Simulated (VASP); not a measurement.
A run of VASP 6.6.1 is set up as follows.

Contents of INCAR:

```
PREC = Accurate
ENCUT = 520
EDIFF = 1E-6
ISMEAR = 0
SIGMA = 0.1
LREAL = False
LASPH = True
NELM = 200
ALGO = Normal
ISIF = 2
LWAVE = False
LCHARG = False
ISPIN = 2
MAGMOM = 1.94 1.87 1.83 1.86 1.92 2
LORBIT = 11
LMAXMIX = 4
LDIPOL = True
IDIPOL = 3
DIPOL = 0.5 0.5 0.497
GGA = PS
NBANDS = 58
GGA_COMPAT = False
NELMDL = -8
```

File KPOINTS:

```
regular mesh
0
Gamma
  12 12 1
```

POSCAR

```
Co5O
1.0
    2.4564223074      0.0000000000      0.0000000000
   -1.2282111537      2.1273241206      0.0000000000
    0.0000000000      0.0000000000     26.9388272200
Co O
5 1
Direct
    0.6666666667      0.3333333333      0.3155296974
    0.3333333333      0.6666666667      0.3892042783
    0.6666666667      0.3333333333      0.4632871886
    0.3333333333      0.6666666667      0.5356433047
    0.6666666667      0.3333333333      0.6107565599
    0.6666666667      0.3333333333      0.6705659556
```

Potentials or basis: VASP PAW PBE potentials, release 64 (Co_sv, O).

Run with:

```bash
$ cat potpaw_PBE.64/Co_sv/POTCAR potpaw_PBE.64/O/POTCAR > POTCAR
$ mpirun -np 1 vasp_std > vasp.out
```

Predict the site moments.

Co +1.71, +1.66, +1.62, +1.48, +0.31; O -0.20 μB.

Estimate the largest force.

0.376 eV/Å.

What does it give for the net moment?

6.33 μB per cell.

Forces in eV/Å, atoms in the order of the input:
```
Co   0.000  0.000  0.376
Co   0.000  0.000 -0.376
Co   0.000  0.000  0.008
Co   0.000  0.000 -0.002
Co   0.000  0.000 -0.131
O    0.000  0.000  0.124
```

Caveat: the PAW data sets were made with another functional, which shifts forces and pressure a little.

The PBEsol single point behind this (6 atoms in its input) took 21 min on one MPI rank of Intel Xeon Platinum 8259CL (Skylake/Cascade Lake). The host was shared with other jobs.
